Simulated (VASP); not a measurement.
# SnGe15 (F-43m) in VASP: single point with PBEsol

Aim: the single point of SnGe15 with PBEsol.

Program: VASP 6.6.1. These are calculated values, not measurements. Logs are shortened: lines on timing, memory, paths and dates and some standing lists are left out, and cuts for length are marked.

**1. The cell of the first run**

It takes space group F-43m (No. 216, cubic). The conventional cell has a = 11.470 Å, b = 11.470 Å, c = 11.470 Å, α = 90.00°, β = 90.00°, γ = 90.00°. Within 3.3 Å of Ge (site symmetry 3m) lie 4 Ge at 2.48 to 2.49 Å. Within 3.2 Å of Ge (site symmetry 3m) lie 3 Ge at 2.45 Å and 1 Sn at 2.57 Å. Ge (site symmetry -43m) has 4 Ge at 2.48 Å within 3.3 Å. Within 3.2 Å of Ge (site symmetry 2mm) lie 4 Ge at 2.45 to 2.49 Å. Sn (site symmetry -43m) has 4 Ge at 2.57 Å within 3.4 Å.

**2. Single point, PBEsol**

File INCAR:

```
SYSTEM = SnGe15
PREC = Accurate
ENCUT = 520
EDIFF = 1E-7
ISMEAR = 0
SIGMA = 0.1
LREAL = Auto
LASPH = .TRUE.
NELM = 100
ALGO = Normal
ISIF = 2
LWAVE = .FALSE.
LCHARG = .FALSE.
GGA = PS
NBANDS = 126
```

File KPOINTS:

```
regular mesh
0
G
  6 6 6
  0 0 0
```

File POSCAR:

```
SnGe15
1.0
    0.0000000000      5.7348882157      5.7348882157
    5.7348882157      0.0000000000      5.7348882157
    5.7348882157      5.7348882157      0.0000000000
Ge Sn
15 1
Direct
    0.0001726762      0.0001726762      0.0001726762
    0.0001726762      0.0001726762      0.4994819715
    0.0001726762      0.4994819715      0.0001726762
    0.0134125854      0.4955291382      0.4955291382
    0.4994819715      0.0001726762      0.0001726762
    0.4955291382      0.0134125854      0.4955291382
    0.4955291382      0.4955291382      0.0134125854
    0.4955291382      0.4955291382      0.4955291382
    0.1250000000      0.1250000000      0.1250000000
    0.1252253080      0.1252253080      0.6247746920
    0.1252253080      0.6247746920      0.1252253080
    0.1252253080      0.6247746920      0.6247746920
    0.6247746920      0.1252253080      0.1252253080
    0.6247746920      0.1252253080      0.6247746920
    0.6247746920      0.6247746920      0.1252253080
    0.6250000000      0.6250000000      0.6250000000
```

Potentials or basis: VASP PAW PBE potentials, release 64 (Ge_d, Sn_d).

Command:

```sh
$ cat potpaw_PBE.64/Ge_d/POTCAR potpaw_PBE.64/Sn_d/POTCAR > POTCAR
$ mpirun -np 1 vasp_std > vasp.out
```

OUTCAR:

```text
SYSTEM = SnGe15
   PREC = Accurate
   ENCUT = 520
   EDIFF = 1E-7
   ISMEAR = 0
   LREAL = Auto
   LASPH = .TRUE.
   NELM = 100
   ISIF = 2
   GGA = PS

 ion  position               nearest neighbor table
   1  0.000  0.000  0.000-   9 2.48  10 2.49  11 2.49  13 2.49
   2  0.000  0.000  0.499-   9 2.48  10 2.49  12 2.49  14 2.49
   3  0.000  0.499  0.000-   9 2.48  11 2.49  12 2.49  15 2.49
   4  0.013  0.496  0.496-  10 2.45  11 2.45  12 2.45  16 2.57
   5  0.499  0.000  0.000-   9 2.48  13 2.49  14 2.49  15 2.49
   6  0.496  0.013  0.496-  10 2.45  13 2.45  14 2.45  16 2.57
[... 8 lines left out ...]
  15  0.625  0.625  0.125-   8 2.45   7 2.45   3 2.49   5 2.49
  16  0.625  0.625  0.625-   4 2.57   6 2.57   7 2.57   8 2.57

  LATTYP: Found a face centered cubic cell.
 ALAT       =    11.4697764314

  Lattice vectors:

 A1 = (   0.0000000000,   5.7348882157,   5.7348882157)
 A2 = (   5.7348882157,   0.0000000000,   5.7348882157)
 A3 = (   5.7348882157,   5.7348882157,   0.0000000000)

Analysis of symmetry for initial positions (statically):
=====================================================================
 Subroutine PRICEL returns:
 Original cell was already a primitive cell.

 Routine SETGRP: Setting up the symmetry group for a
 face centered cubic supercell.

 Subroutine GETGRP returns: Found 24 space group operations
 (whereof  6 operations were pure point group operations)
 out of a pool of 48 trial point group operations.

The static configuration has the point symmetry C_3v.
 The point group associated with its full space group is T_d .

Analysis of symmetry for dynamics (positions and initial velocities):
=====================================================================
 Subroutine PRICEL returns:
 Original cell was already a primitive cell.

 Routine SETGRP: Setting up the symmetry group for a
 face centered cubic supercell.

 Subroutine GETGRP returns: Found 24 space group operations
 (whereof  6 operations were pure point group operations)
 out of a pool of 48 trial point group operations.

The dynamic configuration has the point symmetry C_3v.
 The point group associated with its full space group is T_d .

 Subroutine INISYM returns: Found 24 space group operations
 (whereof  6 operations are pure point group operations),
 and found     1 'primitive' translations

----------------------------------------------------------------------------------------
[... 117 lines left out ...]
   NFREE  =      0    steps in history (QN), initial steepest desc. (CG)
   ISIF   =      2    stress and relaxation
   ISYM   =      2    0-nonsym 1-usesym 2-fastsym
   POTIM  = 0.5000    time-step for ionic-motion
   TEBEG  =    0.0;   TEEND  =   0.0 temperature during run
   PSTRESS=    0.0 pullay stress
   NELECT =     224.0000    total number of electrons
   NUPDOWN=      -1.0000    fix difference up-down
   EMIN   =  10.00;   EMAX   =-10.00  energy-range for DOS
   EFERMI =   0.00;   METHOD = LEGACY
   ISMEAR =     0;   SIGMA  =   0.10  broadening in eV -4-tet -1-fermi 0-gaus
   EFERMI_NEDOS =   21; number of points for ismear=-14 and -15
   IALGO  =     38    algorithm
   IMIX   =      4    mixing-type and parameters
     AMIX     =   0.40;   BMIX     =  1.00
     AMIX_MAG =   1.60;   BMIX_MAG =  1.00
  volume/ion in A,a.u.               =      23.58       159.10
  Fermi-wavevector in a.u.,A,eV,Ry     =   1.376013  2.600288 25.761432  1.893412
  Thomas-Fermi vector in A             =   2.501296
   LORBIT       =      0    0 simple, 1 ext, 2 COOP (PROOUT), +10 PAW based schemes
   GGA     = PS    functional components
   LHFCALC =     F    Hartree Fock is set to
   AEXX    =    0.0000 exact exchange contribution
   IVDW    =     0    specifies the selected vdW correction
   LEPSILON=     F    determine dielectric tensor
   LRPA    =     F    only Hartree local field effects (RPA)
 non-spin polarized calculation
 Gauss-broadening in eV      SIGMA  =   0.10
  energy-cutoff  :      520.00
  volume of cell :      377.23
 maximum number of plane-waves:     10200
   NGX = 31   NGY = 31   NGZ = 31

 number of electron     223.9999926 magnetization

 Free energy of the ion-electron system (eV)
  ---------------------------------------------------
  ext. energy  EPLUGINS =         0.00000000
  ---------------------------------------------------
  free energy    TOTEN  =       -77.98641350 eV

  energy without entropy =      -77.98144485  energy(sigma->0) =      -77.98392917

 E-fermi :   4.8102     XC(G=0):  -9.9962

 val. band max:        4.7683111478   @ k =   0.0000   0.0000   0.0000
 cond. band min:       4.8730202527   @ k =   0.0000   0.0000   0.0000
 fundamental gap:      0.1047091050
 Fermi energy:         4.8102187372

 k-point     1 :       0.0000    0.0000    0.0000
  band No.  band energies     occupation
      1     -20.0000      2.00000
      2     -20.0000      2.00000
      3     -20.0000      2.00000
      4     -19.9920      2.00000
      5     -19.9920      2.00000
      6     -19.9920      2.00000
[... 2021 lines left out ...]
    123       8.0388      0.00000
    124       8.0460      0.00000
 [bands above 124 left out]

------------------------ aborting loop because EDIFF is reached ----------------------------------------

  FORCE on cell =-STRESS in cart. coord.  units (eV):
  Direction    XX          YY          ZZ          XY          YZ          ZX
  --------------------------------------------------------------------------------------
  -------------------------------------------------------------------------------------
  Total       -0.1726754     -0.1726754     -0.1726754      0.0000000      0.0000000      0.0000000
  in kB       -0.7333921     -0.7333921     -0.7333921      0.0000000      0.0000000      0.0000000
  external PRESSURE =      -0.7333921 kB  Pullay stress =       0.0000000 kB

 VOLUME and BASIS-vectors are now :
 -----------------------------------------------------------------------------
  energy-cutoff  :      520.00
  volume of cell :      377.23
      direct lattice vectors                 reciprocal lattice vectors
     0.000000000  5.734888216  5.734888216    -0.087185658  0.087185658  0.087185658
     5.734888216  0.000000000  5.734888216     0.087185658 -0.087185658  0.087185658
     5.734888216  5.734888216  0.000000000     0.087185658  0.087185658 -0.087185658

 POSITION                                       TOTAL-FORCE (eV/Angst)
 -----------------------------------------------------------------------------------
      0.00198      0.00198      0.00198         0.000405      0.000405      0.000405
      2.86546      2.86546      0.00198        -0.000405     -0.000405      0.000405
      2.86546      0.00198      2.86546        -0.000405      0.000405     -0.000405
      5.68361      2.91872      2.91872         0.000033     -0.000033     -0.000033
      0.00198      2.86546      2.86546         0.000405     -0.000405     -0.000405
      2.91872      5.68361      2.91872        -0.000033      0.000033     -0.000033
[... 8 lines left out ...]
      4.30117      4.30117      7.16603         0.000000      0.000000     -0.002168
      7.16861      7.16861      7.16861         0.000000      0.000000     -0.000000
 -----------------------------------------------------------------------------------
    total drift:                                0.000000      0.000000     -0.000001

  FREE ENERGIE OF THE ION-ELECTRON SYSTEM (eV)
  ---------------------------------------------------
  free  energy   TOTEN  =       -77.9864135016 eV

  energy  without entropy=      -77.9814448458  energy(sigma->0) =      -77.98392917
```

OSZICAR:

```text
N       E                     dE             d eps       ncg     rms          rms(c)
DAV:   1     0.359798467661E+04    0.35980E+04   -0.95199E+04  4520   0.479E+03
DAV:   2     0.778487759810E+03   -0.28195E+04   -0.27449E+04  4032   0.125E+03
DAV:   3     0.445865332441E+02   -0.73390E+03   -0.70926E+03  4072   0.322E+02
DAV:   4    -0.717145847373E+02   -0.11630E+03   -0.10971E+03  4542   0.123E+02
DAV:   5    -0.789233693508E+02   -0.72088E+01   -0.70770E+01  4464   0.318E+01    0.962E+00
DAV:   6    -0.783107785989E+02    0.61259E+00   -0.26654E+00  6056   0.125E+01    0.511E+00
DAV:   7    -0.779770601767E+02    0.33372E+00   -0.99187E-01  4412   0.569E+00    0.674E-01
DAV:   8    -0.779829664810E+02   -0.59063E-02   -0.14829E-01  4712   0.455E+00    0.354E-01
DAV:   9    -0.779851557327E+02   -0.21893E-02   -0.20269E-02  4802   0.259E+00    0.148E-01
DAV:  10    -0.779860584189E+02   -0.90269E-03   -0.55518E-03  4744   0.145E+00    0.615E-02
DAV:  11    -0.779863156759E+02   -0.25726E-03   -0.21763E-03  4946   0.620E-01    0.260E-02
DAV:  12    -0.779863924352E+02   -0.76759E-04   -0.65853E-04  4800   0.238E-01    0.139E-02
DAV:  13    -0.779864037251E+02   -0.11290E-04   -0.13581E-04  4818   0.266E-01    0.423E-03
DAV:  14    -0.779864104091E+02   -0.66840E-05   -0.66943E-05  5936   0.105E-01    0.249E-03
DAV:  15    -0.779864126089E+02   -0.21998E-05   -0.22554E-05  4538   0.567E-02    0.181E-03
DAV:  16    -0.779864132755E+02   -0.66657E-06   -0.76233E-06  4016   0.259E-02    0.838E-04
DAV:  17    -0.779864134387E+02   -0.16316E-06   -0.16037E-06  3736   0.120E-02    0.362E-04
DAV:  18    -0.779864135016E+02   -0.62952E-07   -0.72804E-07  3244   0.685E-03
   1 F= -.77986414E+02 E0= -.77983929E+02  d E =-.496866E-02
```

Wall time 66 min (1 thread of Intel Xeon 8259CL, shared host); peak memory 0.78 GiB.

What came out:

```yaml
Free_energy: -77.9864 eV
Pressure: -0.1 GPa
Band_gap_on_the_k_mesh: zero (filled and empty bands touch)
```

Forces on the atoms (eV/Å):
```
Ge   0.000  0.000  0.000
Ge   0.000  0.000  0.000
Ge   0.000  0.000  0.000
Ge   0.000  0.000  0.000
Ge   0.000  0.000  0.000
Ge   0.000  0.000  0.000
Ge   0.000  0.000  0.000
Ge   0.000  0.000  0.000
Ge   0.000  0.000  0.000
Ge   0.000  0.000  0.002
Ge   0.000  0.002  0.000
Ge  -0.002  0.000  0.000
Ge   0.002  0.000  0.000
Ge   0.000 -0.002  0.000
Ge   0.000  0.000 -0.002
Sn   0.000  0.000  0.000
```

Caveat: semilocal functionals underestimate gaps, and a narrow one can read as zero; the PAW data sets were made with another functional, which shifts forces and pressure a little; spin-orbit coupling is left out, which moves the levels of the heavy elements.

The gap in the log of VASP goes by the Fermi energy; the results here count the filled bands.